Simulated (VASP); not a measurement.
# TiHg (P4/mmm) in VASP: notebook

The runs below take TiHg through single point, relaxation of cell and atoms, with LDA.

Everything below comes from runs of VASP 6.6.1. Logs are shortened: lines on timing, memory, paths and dates and some standing lists are left out, and cuts for length are marked.

**1. The cell of the first run**

Symmetry: P4/mmm, No. 123, tetragonal system. Conventional cell: a = 2.929 Å, b = 2.929 Å, c = 4.027 Å, α = 90.00°, β = 90.00°, γ = 90.00°. Within 3.8 Å of Ti (site symmetry 4/mmm) lie 8 Hg at 2.89 Å and 4 Ti at 2.93 Å. Within 3.8 Å of Hg (site symmetry 4/mmm) lie 8 Ti at 2.89 Å and 4 Hg at 2.93 Å.

**2. Single point, LDA**

INCAR reads:

```
SYSTEM = TiHg
PREC = Accurate
ENCUT = 520
EDIFF = 1E-6
ISMEAR = 0
SIGMA = 0.1
LREAL = .False.
LASPH = .True.
NELM = 100
ALGO = Normal
ISIF = 2
LWAVE = .False.
LCHARG = .False.
GGA = CA
NBANDS = 19
```

KPOINTS reads:

```
regular mesh
0
Gamma
  14 14 10
  0 0 0
```

POSCAR reads:

```
TiHg
1.0
    2.9285937461      0.0000000000      0.0000000000
    0.0000000000      2.9285937461      0.0000000000
    0.0000000000      0.0000000000      4.0265872293
Ti Hg
1 1
Direct
    0.5000000000      0.5000000000      0.5000000000
    0.0000000000      0.0000000000      0.0000000000
```

Potentials or basis: VASP PAW LDA potentials, release 64 (Ti_sv, Hg).

Started as:

```
cat potpaw_LDA.64/Ti_sv/POTCAR potpaw_LDA.64/Hg/POTCAR > POTCAR
mpirun -np 1 vasp_std > vasp.out
```

OUTCAR:

```text
SYSTEM = TiHg
   PREC = Accurate
   ENCUT = 520
   EDIFF = 1E-6
   ISMEAR = 0
   LREAL = .False.
   LASPH = .True.
   NELM = 100
   ISIF = 2
   GGA = CA

 ion  position               nearest neighbor table
   1  0.500  0.500  0.500-   2 2.89   2 2.89   2 2.89   2 2.89   2 2.89   2 2.89   2 2.89   2 2.89

   2  0.000  0.000  0.000-   1 2.89   1 2.89   1 2.89   1 2.89   1 2.89   1 2.89   1 2.89   1 2.89

  LATTYP: Found a simple tetragonal cell.
 ALAT       =     2.9285937461
 C/A-ratio  =     1.3749217469

  Lattice vectors:

 A1 = (   2.9285937461,   0.0000000000,   0.0000000000)
 A2 = (   0.0000000000,   2.9285937461,   0.0000000000)
 A3 = (   0.0000000000,   0.0000000000,   4.0265872293)

Analysis of symmetry for initial positions (statically):
=====================================================================
 Subroutine PRICEL returns:
 Original cell was already a primitive cell.

 Routine SETGRP: Setting up the symmetry group for a
 simple tetragonal supercell.

 Subroutine GETGRP returns: Found 16 space group operations
 (whereof 16 operations were pure point group operations)
 out of a pool of 16 trial point group operations.

The static configuration has the point symmetry D_4h.

Analysis of symmetry for dynamics (positions and initial velocities):
=====================================================================
 Subroutine PRICEL returns:
 Original cell was already a primitive cell.

 Routine SETGRP: Setting up the symmetry group for a
 simple tetragonal supercell.

 Subroutine GETGRP returns: Found 16 space group operations
 (whereof 16 operations were pure point group operations)
 out of a pool of 16 trial point group operations.

The dynamic configuration has the point symmetry D_4h.

 Subroutine INISYM returns: Found 16 space group operations
 (whereof 16 operations are pure point group operations),
 and found     1 'primitive' translations

----------------------------------------------------------------------------------------

                                     Primitive cell

  volume of cell :      34.5347

  direct lattice vectors                    reciprocal lattice vectors
     2.928593746  0.000000000  0.000000000     0.341460812  0.000000000  0.000000000
     0.000000000  2.928593746  0.000000000     0.000000000  0.341460812  0.000000000
     0.000000000  0.000000000  4.026587229     0.000000000  0.000000000  0.248349270

  length of vectors
     2.928593746  2.928593746  4.026587229     0.341460812  0.341460812  0.248349270

  position of ions in fractional coordinates (direct lattice)
     0.500000000  0.500000000  0.500000000
     0.000000000  0.000000000  0.000000000

  ion indices of the primitive-cell ions
   primitive index   ion index
                 1           1
                 2           2

----------------------------------------------------------------------------------------

 KPOINTS: regular mesh

Automatic generation of k-mesh.
 Grid dimensions read from file:
 generate k-points for:   14   14   10

 Generating k-lattice:

  Cartesian coordinates                     Fractional coordinates (reciprocal lattice)
     0.024390058  0.000000000  0.000000000     0.071428571  0.000000000  0.000000000
     0.000000000  0.024390058  0.000000000     0.000000000  0.071428571  0.000000000
     0.000000000  0.000000000  0.024834927     0.000000000  0.000000000  0.100000000

  Length of vectors
     0.024390058  0.024390058  0.024834927

  Shift w.r.t. Gamma in fractional coordinates (k-lattice)
     0.000000000  0.000000000  0.000000000

 Subroutine IBZKPT returns following result:
 ===========================================

 Found    216 irreducible k-points:

 Following reciprocal coordinates:
            Coordinates               Weight
  0.000000  0.000000  0.000000      1.000000
  0.071429  0.000000  0.000000      4.000000
  0.142857  0.000000  0.000000      4.000000
  0.214286  0.000000  0.000000      4.000000
  0.285714  0.000000  0.000000      4.000000
  0.357143  0.000000  0.000000      4.000000
[... 16 lines left out ...]
  0.285714  0.214286  0.000000      8.000000
  0.357143  0.214286  0.000000      8.000000
 [... further k-points ...]
   k-points           NKPTS =    216   k-points in BZ     NKDIM =    216   number of bands    NBANDS=     19
   number of dos      NEDOS =    301   number of ions     NIONS =      2
   total plane-waves  NPLWV =  17280
   dimension x,y,z NGX =    24 NGY =   24 NGZ =   30
   dimension x,y,z NGXF=    48 NGYF=   48 NGZF=   60
   ions per type =               1   1
   NGX,Y,Z   is equivalent  to a cutoff of  13.62, 13.62, 12.39 a.u.
   NGXF,Y,Z  is equivalent  to a cutoff of  27.25, 27.25, 24.77 a.u.
 SYSTEM =  TiHg
   PREC   = accura    normal or accurate (medium, high low for compatibility)
   ISTART =      0    job   : 0-new  1-cont  2-samecut
   ICHARG =      2    charge: 1-file 2-atom 10-const
   ISPIN  =      1    spin polarized calculation?
   LNONCOLLINEAR =      F non collinear calculations
   LSORBIT =      F    spin-orbit coupling
   LASPH  =      T    aspherical Exc in radial PAW
   ENCUT  =  520.0 eV  38.22 Ry    6.18 a.u.   5.45  5.45  7.49*2*pi/ulx,y,z
   NELM   =    100;   NELMIN=  2; NELMDL= -5     # of ELM steps
   EDIFF  = 0.1E-05   stopping-criterion for ELM
   LREAL  =      F    real-space projection
   EDIFFG = 0.1E-04   stopping-criterion for IOM
   NSW    =      0    number of steps for IOM
   IBRION =     -1    ionic relax: 0-MD 1-quasi-New 2-CG
   NFREE  =      0    steps in history (QN), initial steepest desc. (CG)
   ISIF   =      2    stress and relaxation
   ISYM   =      2    0-nonsym 1-usesym 2-fastsym
   POTIM  = 0.5000    time-step for ionic-motion
   TEBEG  =    0.0;   TEEND  =   0.0 temperature during run
   PSTRESS=    0.0 pullay stress
   NELECT =      24.0000    total number of electrons
   NUPDOWN=      -1.0000    fix difference up-down
   EMIN   =  10.00;   EMAX   =-10.00  energy-range for DOS
   EFERMI =   0.00;   METHOD = LEGACY
   ISMEAR =     0;   SIGMA  =   0.10  broadening in eV -4-tet -1-fermi 0-gaus
   EFERMI_NEDOS =   21; number of points for ismear=-14 and -15
   IALGO  =     38    algorithm
   IMIX   =      4    mixing-type and parameters
     AMIX     =   0.40;   BMIX     =  1.00
     AMIX_MAG =   1.60;   BMIX_MAG =  1.00
  volume/ion in A,a.u.               =      17.27       116.53
  Fermi-wavevector in a.u.,A,eV,Ry     =   1.450085  2.740263 28.609602  2.102746
  Thomas-Fermi vector in A             =   2.567737
   LORBIT       =      0    0 simple, 1 ext, 2 COOP (PROOUT), +10 PAW based schemes
   GGA     = CA    functional components
   LHFCALC =     F    Hartree Fock is set to
   AEXX    =    0.0000 exact exchange contribution
   IVDW    =     0    specifies the selected vdW correction
   LEPSILON=     F    determine dielectric tensor
   LRPA    =     F    only Hartree local field effects (RPA)
 non-spin polarized calculation
 Gauss-broadening in eV      SIGMA  =   0.10
  energy-cutoff  :      520.00
  volume of cell :       34.53
 maximum number of plane-waves:       947
 NGX is ok and might be reduce to    24

 number of electron      24.0000004 magnetization

 Free energy of the ion-electron system (eV)
  ---------------------------------------------------
  ext. energy  EPLUGINS =         0.00000000
  ---------------------------------------------------
  free energy    TOTEN  =        -9.84578777 eV

  energy without entropy =       -9.83323905  energy(sigma->0) =       -9.83951341

 E-fermi :   6.8376     XC(G=0): -12.3777

 val. band max:        6.8366346200   @ k =   0.5000   0.1429   0.1000
 cond. band min:       6.8377656349   @ k =   0.4286   0.1429   0.1000
 fundamental gap:      0.0011310149
 Fermi energy:         6.8376334466

 k-point     1 :       0.0000    0.0000    0.0000
  band No.  band energies     occupation
      1     -49.4198      2.00000
      2     -26.2232      2.00000
      3     -25.8116      2.00000
      4     -25.8116      2.00000
      5      -3.0187      2.00000
      6      -2.1403      2.00000
[... 11 lines left out ...]
     18      16.0888      0.00000
     19      16.0888      0.00000

 k-point     2 :       0.0714    0.0000    0.0000
  band No.  band energies     occupation
      1     -49.4178      2.00000
      2     -26.2215      2.00000
      3     -25.8296      2.00000
      4     -25.8101      2.00000
      5      -2.9061      2.00000
      6      -2.0852      2.00000
[... 11 lines left out ...]
     18      15.6375      0.00000
     19      16.3075      0.00000

 k-point     3 :       0.1429    0.0000    0.0000
  band No.  band energies     occupation
      1     -49.4122      2.00000
      2     -26.2166      2.00000
      3     -25.8798      2.00000
      4     -25.8060      2.00000
      5      -2.6137      2.00000
      6      -1.8862      2.00000
[... 11 lines left out ...]
     18      15.1314      0.00000
     19      16.9260      0.00000

 k-point     4 :       0.2143    0.0000    0.0000
  band No.  band energies     occupation
      1     -49.4041      2.00000
      2     -26.2095      2.00000
      3     -25.9517      2.00000
      4     -25.8000      2.00000
      5      -2.3052      2.00000
      6      -1.4117      2.00000
[... 11 lines left out ...]
     18      14.9318      0.00000
     19      17.8628      0.00000

 k-point     5 :       0.2857    0.0000    0.0000
  band No.  band energies     occupation
      1     -49.3951      2.00000
      2     -26.2017      2.00000
      3     -26.0308      2.00000
      4     -25.7933      2.00000
      5      -2.0969      2.00000
      6      -1.0430      2.00000
[... 11 lines left out ...]
     18      14.8345      0.00000
     19      19.0349      0.00000
[... 334 lines left out ...]
      2     -26.1800      2.00000
      3     -26.1571      2.00000
      4     -25.8454      2.00000
      5      -1.3885      2.00000
      6      -1.3481      2.00000
[... 11 lines left out ...]
     18      16.2120      0.00000
     19      17.1871      0.00000

 k-point    22 :       0.2143    0.2143    0.0000
  band No.  band energies     occupation
      1     -49.3887      2.00000
      2     -26.1948      2.00000
      3     -25.9424      2.00000
      4     -25.9309      2.00000
      5      -1.3319      2.00000
      6      -1.2193      2.00000
[... 11 lines left out ...]
     18      13.1755      0.00000
     19      15.7034      0.00000

 k-point    23 :       0.2857    0.2143    0.0000
  band No.  band energies     occupation
      1     -49.3799      2.00000
      2     -26.1864      2.00000
      3     -26.0141      2.00000
      4     -25.9276      2.00000
      5      -1.2571      2.00000
      6      -0.9866      2.00000
[... 11 lines left out ...]
     18      13.7002      0.00000
     19      15.8804      0.00000

 k-point    24 :       0.3571    0.2143    0.0000
  band No.  band energies     occupation
      1     -49.3719      2.00000
      2     -26.1787      2.00000
      3     -26.0827      2.00000
      4     -25.9200      2.00000
      5      -1.2741      2.00000
      6      -1.1886      2.00000
[... 11 lines left out ...]
     18      14.3095      0.00000
     19      16.3157      0.00000

 [... further k-points ...]

------------------------ aborting loop because EDIFF is reached ----------------------------------------

  FORCE on cell =-STRESS in cart. coord.  units (eV):
  Direction    XX          YY          ZZ          XY          YZ          ZX
  --------------------------------------------------------------------------------------
  -------------------------------------------------------------------------------------
  Total        0.2445871      0.2445871      0.2317960      0.0000000     -0.0000000      0.0000000
  in kB       11.3471994     11.3471994     10.7537799      0.0000000     -0.0000000      0.0000000
  external PRESSURE =      11.1493929 kB  Pullay stress =       0.0000000 kB

 VOLUME and BASIS-vectors are now :
 -----------------------------------------------------------------------------
  energy-cutoff  :      520.00
  volume of cell :       34.53
      direct lattice vectors                 reciprocal lattice vectors
     2.928593746  0.000000000  0.000000000     0.341460812  0.000000000  0.000000000
     0.000000000  2.928593746  0.000000000     0.000000000  0.341460812  0.000000000
     0.000000000  0.000000000  4.026587229     0.000000000  0.000000000  0.248349270

 POSITION                                       TOTAL-FORCE (eV/Angst)
 -----------------------------------------------------------------------------------
      1.46430      1.46430      2.01329         0.000000      0.000000      0.000000
      0.00000      0.00000      0.00000         0.000000      0.000000      0.000000
 -----------------------------------------------------------------------------------
    total drift:                                0.000000      0.000000     -0.000000

  FREE ENERGIE OF THE ION-ELECTRON SYSTEM (eV)
  ---------------------------------------------------
  free  energy   TOTEN  =        -9.8457877700 eV

  energy  without entropy=       -9.8332390502  energy(sigma->0) =       -9.83951341
```

Wall time 37 s (1 thread of Intel Xeon 6975P-C (Granite Rapids), shared host); peak memory 0.24 GiB.

Results:

| Property | Result |
| --- | --- |
| Free energy | -9.8458 eV |
| Pressure | 1.1 GPa |
| Band gap on the k mesh | zero (bands 12 and 13 overlap by 1.27 eV) |

Levels at points of the mesh, in eV from the Fermi level:
```csv
k point,band 8,band 9,band 10,band 11,band 12,band 13,band 14,band 15,band 16,band 17
"(0.00, 0.00, 0.00)",-7.15,-7.15,-6.59,-0.53,-0.37,1.03,2.12,2.12,2.71,7.76
"(0.50, 0.00, 0.00)",-7.37,-6.93,-3.95,-3.32,-1.26,-0.50,1.26,1.90,3.93,8.21
"(0.50, 0.50, 0.00)",-7.67,-5.77,-2.04,0.40,0.40,1.27,1.27,1.57,3.53,4.67
"(0.00, 0.00, 0.50)",-7.08,-6.67,-6.57,-4.85,-0.83,0.62,1.34,1.34,2.64,12.79
"(0.50, 0.00, 0.50)",-7.09,-7.08,-3.56,-1.88,-0.71,-0.30,1.75,2.09,2.16,3.87
"(0.50, 0.50, 0.50)",-6.85,-5.77,-2.26,-1.82,-1.82,1.65,1.70,3.54,5.97,5.97
```

Caveat: spin-orbit coupling is left out, which moves the levels of the heavy elements.

[end of part 1 of 2]
